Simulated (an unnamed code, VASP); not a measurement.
Y in VASP and in the unnamed code

```
Y
1.0
     0.00000    2.88221    6.23929
     1.88121    0.00000    6.23929
     1.88121    2.88221    0.00000
Y
2
Direct
  0.86098 0.86098 0.13902
  0.13902 0.13902 0.86098
```

Alike in both runs: functional r2SCAN; k mesh 6 × 6 × 6; occupations gaussian, width 0.1 eV; no spin polarisation.

The unnamed code relaxed the structure, and its values are those at the end. VASP's run is a single point on that final structure, the one shown.

|  | VASP | unnamed code |
| --- | --- | --- |
| version | VASP 6.6.1 | unnamed code |
| potentials or method | VASP PAW PBE potentials, release 64 (Y_sv) | scalar-relativistic, plane waves, PAW |
| plane-wave cutoff (eV) | 520 | 500 |
| valence electrons in the cell | 22 | 22 |

The unnamed code gave:

```
gap on the k mesh at the Fermi level (eV) : none
pressure (GPa)                            : 0.0
rms of the force components (eV/Å)        : 0.008
```

Question: Which values does VASP return?

Answer: gap on the k mesh at the Fermi level (eV): none; pressure (GPa): 0.1; rms of the force components (eV/Å): 0.011.

VASP's potentials were made for PBE, not for r2SCAN. A gap of «none» marks a metal or a gap that the smearing closes. The functional is the same, so the differences come from potentials, cutoffs and numerics.
